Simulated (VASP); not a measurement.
The system is InP.

```xyz
2
Lattice="0.0000 2.9538 2.9538 2.9538 0.0000 2.9538 2.9538 2.9538 0.0000" Properties=species:S:1:pos:R:3 pbc="T T T"
In    0.0000    0.0000    0.0000
P     1.4769    1.4769    1.4769
```

Base run:

```yaml
Program: VASP 6.6.1
Functional: HSE06
Potentials_or_basis: VASP PAW PBE potentials, release 64 (In_d, P)
Cutoff: 520 eV
k_mesh: 6 × 6 × 6
Occupations: gaussian, width 0.01 eV
Spin: no spin polarisation
```

Its results: band gap on the k mesh 1.35 eV; pressure -0.4 GPa.

Problem. The run is repeated on the same cell with these changes: functional from HSE06 to PBE0. What comes out?

Solution. Band gap on the k mesh 1.99 eV; pressure -0.6 GPa.

Caveats: the PAW data sets were made with another functional, which shifts forces and pressure a little; spin-orbit coupling is left out, which moves the levels of the heavy elements.

Wall time of the runs with 2 atoms in the input: HSE06 single point, 37 min; PBE0 single point, 47 min. They ran on one MPI rank of Intel Xeon Platinum 8375C (Ice Lake). The times give a sense of scale, and aren't a controlled comparison. The hosts were shared with other jobs.
